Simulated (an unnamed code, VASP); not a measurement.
## BN in VASP and in the unnamed code

POSCAR

```
BN
1.0
    2.5539396017      0.0000000000      0.0000000000
   -1.2769698009      2.2117765748      0.0000000000
    0.0000000000      0.0000000000      4.2268550000
B N
2 2
Direct
    0.5492010853      0.3333333333      1.0706987555
    0.3333333333      0.6666666667      0.4997240000
    0.6666666667      0.3333333333      0.6252760000
    0.3333333333      0.6666666667      0.1252760000
```

File INCAR.step1:

```
  PREC = Accurate
  ENCUT = 660
  ISMEAR = 0
  SIGMA = 0.05
  LREAL = F
  LASPH = T
  NELM = 120
  NBANDS = 16
  GGA = PE
  ALGO = Normal
  EDIFF = 1E-5
  LWAVE = T
  LCHARG = F
  GGA_COMPAT = F
```

File INCAR.step2:

```
  PREC = Accurate
  ENCUT = 660
  EDIFF = 1E-6
  ISMEAR = 0
  SIGMA = 0.05
  LREAL = F
  LASPH = T
  NELM = 120
  ALGO = Normal
  ISIF = 2
  LWAVE = F
  LCHARG = T
  METAGGA = R2SCAN
  LMIXTAU = T
  LELF = T
  LVHAR = T
  NBANDS = 16
  ISTART = 1
  GGA_COMPAT = F
```

File KPOINTS:

```
Automatic mesh
0
Gamma
  12 12 6
```

Input for the unnamed code:

```yaml
crystal:
  lattice:
    - [2.5539396017, 0.0, 0.0]
    - [-1.2769698009, 2.2117765748, 0.0]
    - [0.0, 0.0, 4.226855]
  atoms:
    - { symbol: B, position: [0.5492010853, 0.3333333333, 1.0706987555] }
    - { symbol: B, position: [0.3333333333, 0.6666666667, 0.499724] }
    - { symbol: "N", position: [0.6666666667, 0.3333333333, 0.625276] }
    - { symbol: "N", position: [0.3333333333, 0.6666666667, 0.125276] }
basis:
  ecutwfc: 500
kpoints:
  mp_grid: { grid: [12, 12, 6] }
hamiltonian:
  xc: r2scan
scf:
  occupations: { method: gaussian, width: 0.05 }
output:
  forces: true
  stress: true
  eigenvalues: true
```

Alike in both runs: task single point; functional r2SCAN; k mesh 12 × 12 × 6; occupations gaussian, width 0.05 eV; no spin polarisation.

|  | VASP | unnamed code |
| --- | --- | --- |
| version | VASP 6.6.1 | unnamed code |
| potentials or method | VASP PAW PBE potentials, release 64 (B, N) | scalar-relativistic, plane waves, PAW |
| plane-wave cutoff (eV) | 660 | 500 |
| valence electrons in the cell | 16 | 16 |

```csv
,VASP,unnamed code,unnamed code less VASP
gap on the k mesh at the Fermi level (eV),3.84,3.81,-0.033
least direct gap on the mesh (eV),5.68,5.66,-0.012
rms of the force components (eV/Å),5.729,5.755,+0.0259
```

VASP's potentials were made for PBE, not for r2SCAN. Atom by atom the forces differ by 0.030 eV/Å (rms over components). The functional is the same, so the differences come from potentials, cutoffs and numerics.

Time and hardware:

|  | VASP | unnamed code |
| --- | --- | --- |
| wall time | not given | 19 s |
| run on | 1 core | 1 thread |
| processor | virtual AMD Turin | Intel Xeon at 2.7 GHz |
| launch command | `mpirun -np 1 vasp_std > vasp.out` | `dft run input.yaml --threads 1 --pin off --max-ram 2560MiB --backend cpu --events-out ev --progress --plain --runs-dir out` |

Each run was timed once on a shared host, so it is rough. A run may also have computed things that aren't shown. The unnamed code was a development build. These times show the scale of the cost.
